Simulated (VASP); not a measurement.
# Ti in VASP: single point with PBE+D3(BJ)

Aim: the single point of Ti with PBE+D3(BJ).

All numbers are computed with VASP 6.6.1; they aren't measurements. Logs are shortened: lines on timing, memory, paths and dates and some standing lists are left out, and cuts for length are marked.

### 1 The cell of the first run

The cell holds a slab with vacuum, 3 atoms: a = 2.894 Å, b = 2.894 Å, c = 28.477 Å, α = 90.00°, β = 90.00°, γ = 120.00°.

### 2 Single point, PBE+D3(BJ)

INCAR

```
PREC = Accurate
ENCUT = 400
EDIFF = 1E-6
ISMEAR = 1
SIGMA = 0.1
LREAL = False
LASPH = True
NELM = 120
ALGO = Normal
ISIF = 2
LWAVE = False
LCHARG = False
LDIPOL = True
IDIPOL = 3
DIPOL = 0.5 0.5 0.323
GGA = PE
IVDW = 12
NBANDS = 25
GGA_COMPAT = False
NELMDL = -8
```

KPOINTS

```
regular mesh
0
Gamma
  15 15 1
```

POSCAR

```
Ti
1.0
    2.8939869520      0.0000000000      0.0000000000
   -1.4469934760      2.5062662187      0.0000000000
    0.0000000000      0.0000000000     28.4769216671
Ti
3
Direct
    0.6666666667      0.3333333333      0.2458130862
    0.3333333333      0.6666666667      0.3213516013
    0.6666666667      0.3333333333      0.4030431890
```

Potentials or basis: VASP PAW PBE potentials, release 64 (Ti_sv).

On the command line:

```sh
$ cat potpaw_PBE.64/Ti_sv/POTCAR > POTCAR
$ mpirun -np 1 vasp_std > vasp.out
```

OUTCAR:

```text
PREC = Accurate
   ENCUT = 400
   EDIFF = 1E-6
   ISMEAR = 1
   LREAL = False
   LASPH = True
   NELM = 120
   ISIF = 2
   GGA = PE
   IVDW = 12
   NELMDL = -8
 IVDW          = 12

 ion  position               nearest neighbor table
   1  0.667  0.333  0.246-   2 2.72   2 2.72   2 2.72
   2  0.333  0.667  0.321-   1 2.72   1 2.72   1 2.72   3 2.86   3 2.86   3 2.86
   3  0.667  0.333  0.403-   2 2.86   2 2.86   2 2.86

  LATTYP: Found a hexagonal cell.
 ALAT       =     2.8939869520
 C/A-ratio  =     9.8400311195

  Lattice vectors:

 A1 = (   2.8939869520,   0.0000000000,   0.0000000000)
 A2 = (  -1.4469934760,   2.5062662187,   0.0000000000)
 A3 = (   0.0000000000,   0.0000000000,  28.4769216671)

Analysis of symmetry for initial positions (statically):
=====================================================================
 Subroutine PRICEL returns:
 Original cell was already a primitive cell.

 Routine SETGRP: Setting up the symmetry group for a
 hexagonal supercell.

 Subroutine GETGRP returns: Found  6 space group operations
 (whereof  6 operations were pure point group operations)
 out of a pool of 24 trial point group operations.

The static configuration has the point symmetry C_3v.

Analysis of symmetry for dynamics (positions and initial velocities):
=====================================================================
 Subroutine PRICEL returns:
 Original cell was already a primitive cell.

 Routine SETGRP: Setting up the symmetry group for a
 hexagonal supercell.

 Subroutine GETGRP returns: Found  6 space group operations
 (whereof  6 operations were pure point group operations)
 out of a pool of 24 trial point group operations.

The dynamic configuration has the point symmetry C_3v.

 Subroutine INISYM returns: Found  6 space group operations
 (whereof  6 operations are pure point group operations),
 and found     1 'primitive' translations

----------------------------------------------------------------------------------------

                                     Primitive cell

  volume of cell :     206.5460

  direct lattice vectors                    reciprocal lattice vectors
     2.893986952  0.000000000  0.000000000     0.345544060  0.199499956  0.000000000
    -1.446993476  2.506266219  0.000000000     0.000000000  0.398999912  0.000000000
     0.000000000  0.000000000 28.476921667     0.000000000  0.000000000  0.035116155

  length of vectors
     2.893986952  2.893986952 28.476921667     0.398999912  0.398999912  0.035116155

  position of ions in fractional coordinates (direct lattice)
     0.666666667  0.333333333  0.245813086
     0.333333333  0.666666667  0.321351601
     0.666666667  0.333333333  0.403043189

  ion indices of the primitive-cell ions
   primitive index   ion index
                 1           1
                 2           2
                 3           3

----------------------------------------------------------------------------------------

 KPOINTS: regular mesh

Automatic generation of k-mesh.
 Grid dimensions read from file:
 generate k-points for:   15   15    1

 Generating k-lattice:

  Cartesian coordinates                     Fractional coordinates (reciprocal lattice)
     0.023036271  0.013299997  0.000000000     0.066666667  0.000000000  0.000000000
     0.000000000  0.026599994  0.000000000     0.000000000  0.066666667  0.000000000
     0.000000000  0.000000000  0.035116155     0.000000000  0.000000000  1.000000000

  Length of vectors
     0.026599994  0.026599994  0.035116155

  Shift w.r.t. Gamma in fractional coordinates (k-lattice)
     0.000000000  0.000000000  0.000000000

 Subroutine IBZKPT returns following result:
 ===========================================

 Found     27 irreducible k-points:

 Following reciprocal coordinates:
            Coordinates               Weight
  0.000000  0.000000  0.000000      1.000000
  0.066667  0.000000  0.000000      6.000000
  0.133333  0.000000  0.000000      6.000000
  0.200000 -0.000000  0.000000      6.000000
  0.266667  0.000000  0.000000      6.000000
  0.333333  0.000000  0.000000      6.000000
[... 16 lines left out ...]
  0.333333  0.200000  0.000000     12.000000
  0.400000  0.200000  0.000000      6.000000
 [... further k-points ...]
   k-points           NKPTS =     27   k-points in BZ     NKDIM =     27   number of bands    NBANDS=     25
   number of dos      NEDOS =    301   number of ions     NIONS =      3
   total plane-waves  NPLWV =  76800
   dimension x,y,z NGX =    20 NGY =   20 NGZ =  192
   dimension x,y,z NGXF=    40 NGYF=   40 NGZF=  384
   ions per type =               3
   NGX,Y,Z   is equivalent  to a cutoff of  11.49, 11.49, 11.21 a.u.
   NGXF,Y,Z  is equivalent  to a cutoff of  22.98, 22.98, 22.42 a.u.
 SYSTEM =  unknown system
   PREC   = accura    normal or accurate (medium, high low for compatibility)
   ISTART =      0    job   : 0-new  1-cont  2-samecut
   ICHARG =      2    charge: 1-file 2-atom 10-const
   ISPIN  =      1    spin polarized calculation?
   LNONCOLLINEAR =      F non collinear calculations
   LSORBIT =      F    spin-orbit coupling
   LASPH  =      T    aspherical Exc in radial PAW
   ENCUT  =  400.0 eV  29.40 Ry    5.42 a.u.   4.72  4.72 46.44*2*pi/ulx,y,z
   NELM   =    120;   NELMIN=  2; NELMDL= -8     # of ELM steps
   EDIFF  = 0.1E-05   stopping-criterion for ELM
   LREAL  =      F    real-space projection
   EDIFFG = 0.1E-04   stopping-criterion for IOM
   NSW    =      0    number of steps for IOM
   IBRION =     -1    ionic relax: 0-MD 1-quasi-New 2-CG
   NFREE  =      0    steps in history (QN), initial steepest desc. (CG)
   ISIF   =      2    stress and relaxation
   ISYM   =      2    0-nonsym 1-usesym 2-fastsym
   POTIM  = 0.5000    time-step for ionic-motion
   TEBEG  =    0.0;   TEEND  =   0.0 temperature during run
   PSTRESS=    0.0 pullay stress
   NELECT =      36.0000    total number of electrons
   NUPDOWN=      -1.0000    fix difference up-down
   EMIN   =  10.00;   EMAX   =-10.00  energy-range for DOS
   EFERMI =   0.00;   METHOD = LEGACY
   ISMEAR =     1;   SIGMA  =   0.10  broadening in eV -4-tet -1-fermi 0-gaus
   EFERMI_NEDOS =   21; number of points for ismear=-14 and -15
   IALGO  =     38    algorithm
   IMIX   =      4    mixing-type and parameters
     AMIX     =   0.40;   BMIX     =  1.00
     AMIX_MAG =   1.60;   BMIX_MAG =  1.00
  volume/ion in A,a.u.               =      68.85       464.61
  Fermi-wavevector in a.u.,A,eV,Ry     =   0.914471  1.728100 11.377977  0.836258
  Thomas-Fermi vector in A             =   2.039102
   LORBIT       =      0    0 simple, 1 ext, 2 COOP (PROOUT), +10 PAW based schemes
   GGA     = PE    functional components
   LHFCALC =     F    Hartree Fock is set to
   AEXX    =    0.0000 exact exchange contribution
   IVDW    =    12    specifies the selected vdW correction
   LEPSILON=     F    determine dielectric tensor
   LRPA    =     F    only Hartree local field effects (RPA)
 non-spin polarized calculation
 Methfessel and Paxton  Order N= 1 SIGMA  =   0.10
  energy-cutoff  :      400.00
  volume of cell :      206.55
 maximum number of plane-waves:      3789
 NGX is ok and might be reduce to    20

 dipolmoment           0.000000      0.000000      0.003185 electrons x Angstroem

 number of electron      36.0000000 magnetization

 dipolmoment           0.000000      0.000000     -0.001509 electrons x Angstroem

 Free energy of the ion-electron system (eV)
  ---------------------------------------------------
  ext. energy  EPLUGINS =         0.00000000
  ---------------------------------------------------
  free energy    TOTEN  =       -21.61116073 eV

  energy without entropy =      -21.60732587  energy(sigma->0) =      -21.60988244

 E-fermi :  -1.1396     XC(G=0):  -3.5754

 val. band max:       -1.1425849062   @ k =   0.2667   0.0000   0.0000
 cond. band min:      -1.1376565504   @ k =   0.2000   0.0667   0.0000
 fundamental gap:      0.0049283557
 Fermi energy:        -1.1396425665

 k-point     1 :       0.0000    0.0000    0.0000
  band No.  band energies     occupation
      1     -57.9505      2.00000
      2     -57.8982      2.00000
      3     -57.6063      2.00000
      4     -34.4466      2.00000
      5     -34.2623      2.00000
      6     -33.8762      2.00000
[... 17 lines left out ...]
     24       0.0100     -0.00000
     25       0.0313     -0.00000

 k-point     2 :       0.0667    0.0000    0.0000
  band No.  band energies     occupation
      1     -57.9465      2.00000
      2     -57.8940      2.00000
      3     -57.6032      2.00000
      4     -34.4385      2.00000
      5     -34.2613      2.00000
      6     -33.9007      2.00000
[... 17 lines left out ...]
     24       0.0863     -0.00000
     25       0.0866     -0.00000

 k-point     3 :       0.1333    0.0000    0.0000
  band No.  band energies     occupation
      1     -57.9355      2.00000
      2     -57.8822      2.00000
      3     -57.5946      2.00000
      4     -34.4158      2.00000
      5     -34.2596      2.00000
      6     -33.9694      2.00000
[... 17 lines left out ...]
     24       0.0839     -0.00000
     25       0.3074     -0.00000

 k-point     4 :       0.2000   -0.0000    0.0000
  band No.  band energies     occupation
      1     -57.9192      2.00000
      2     -57.8645      2.00000
      3     -57.5819      2.00000
      4     -34.3829      2.00000
      5     -34.2610      2.00000
      6     -34.0672      2.00000
[... 17 lines left out ...]
     24       0.3289     -0.00000
     25       0.6559     -0.00000

 k-point     5 :       0.2667    0.0000    0.0000
  band No.  band energies     occupation
      1     -57.9006      2.00000
      2     -57.8442      2.00000
      3     -57.5674      2.00000
      4     -34.3505      2.00000
      5     -34.2718      2.00000
      6     -34.1718      2.00000
[... 17 lines left out ...]
     24       0.6451     -0.00000
     25       1.0557      0.00000

 k-point     6 :       0.3333    0.0000    0.0000
  band No.  band energies     occupation
      1     -57.8828      2.00000
      2     -57.8246      2.00000
      3     -57.5536      2.00000
      4     -34.3511      2.00000
      5     -34.3038      2.00000
      6     -34.2526      2.00000
[... 17 lines left out ...]
     24       1.1517      0.00000
     25       1.3324      0.00000
[... 393 lines left out ...]
 k-point    21 :       0.2000    0.2000    0.0000
  band No.  band energies     occupation
      1     -57.8786      2.00000
      2     -57.8199      2.00000
      3     -57.5503      2.00000
      4     -34.3301      2.00000
      5     -34.2830      2.00000
      6     -34.2429      2.00000
[... 17 lines left out ...]
     24       0.8222     -0.00000
     25       1.0610      0.00000

 k-point    22 :       0.2667    0.2000    0.0000
  band No.  band energies     occupation
      1     -57.8654      2.00000
      2     -57.8053      2.00000
      3     -57.5400      2.00000
      4     -34.3475      2.00000
      5     -34.3038      2.00000
      6     -34.2809      2.00000
[... 17 lines left out ...]
     24       1.1479      0.00000
     25       1.3393      0.00000

 k-point    23 :       0.3333    0.2000    0.0000
  band No.  band energies     occupation
      1     -57.8565      2.00000
      2     -57.7952      2.00000
      3     -57.5331      2.00000
      4     -34.3678      2.00000
      5     -34.3344      2.00000
      6     -34.2905      2.00000
[... 17 lines left out ...]
     24       1.4477      0.00000
     25       1.5951      0.00000

 k-point    24 :       0.4000    0.2000    0.0000
  band No.  band energies     occupation
      1     -57.8533      2.00000
      2     -57.7916      2.00000
      3     -57.5306      2.00000
      4     -34.3756      2.00000
      5     -34.3465      2.00000
      6     -34.2920      2.00000
[... 17 lines left out ...]
     24       1.5674      0.00000
     25       1.7506      0.00000

 [... further k-points ...]

------------------------ aborting loop because EDIFF is reached ----------------------------------------

 vacuum level on the upper side and lower side of the slab       (xc-potential included)        -0.027         0.010

 Edisp (eV)   -1.25453

 E8    (eV) :    -0.6238

  FORCE on cell =-STRESS in cart. coord.  units (eV):
  Direction    XX          YY          ZZ          XY          YZ          ZX
  --------------------------------------------------------------------------------------
  -------------------------------------------------------------------------------------
  Total      -1.55159    -1.55159    -0.56948     0.00000     0.00000     0.00000
  in kB     -12.03567   -12.03567    -4.41744     0.00000     0.00000     0.00000
  external pressure =       -9.50 kB  Pullay stress =        0.00 kB

 VOLUME and BASIS-vectors are now :
 -----------------------------------------------------------------------------
  energy-cutoff  :      400.00
  volume of cell :      206.55
      direct lattice vectors                 reciprocal lattice vectors
     2.893986952  0.000000000  0.000000000     0.345544060  0.199499956  0.000000000
    -1.446993476  2.506266219  0.000000000     0.000000000  0.398999912  0.000000000
     0.000000000  0.000000000 28.476921667     0.000000000  0.000000000  0.035116155

 POSITION                                       TOTAL-FORCE (eV/Angst)
 -----------------------------------------------------------------------------------
      1.44699      0.83542      7.00000         0.000000     -0.000000     -0.208828
     -0.00000      1.67084      9.15110        -0.000000     -0.000000      0.509148
      1.44699      0.83542     11.47743        -0.000000      0.000000     -0.300321
 -----------------------------------------------------------------------------------
    total drift:                                0.000000     -0.000000      0.000166

  FREE ENERGIE OF THE ION-ELECTRON SYSTEM (eV)
  ---------------------------------------------------
  free  energy   TOTEN  =       -22.8656936585 eV

  energy  without entropy=      -22.8618587963  energy(sigma->0) =      -22.86441537

 vacuum level on the upper side and lower side of the slab         3.280         3.318
```

Wall time 3.3 min (1 thread of Intel Xeon 8481C, shared host); peak memory 0.3 GiB.

What came out:

* Free energy: -22.8657 eV
* Largest force: 0.509 eV/Å
* Band gap on the k mesh: zero (bands 18 and 19 overlap by 0.96 eV)
* Dispersion energy per atom: -0.418 eV

Forces in eV/Å, atoms in the order of the input:
```
Ti   0.000  0.000 -0.209
Ti   0.000  0.000  0.509
Ti   0.000  0.000 -0.300
```
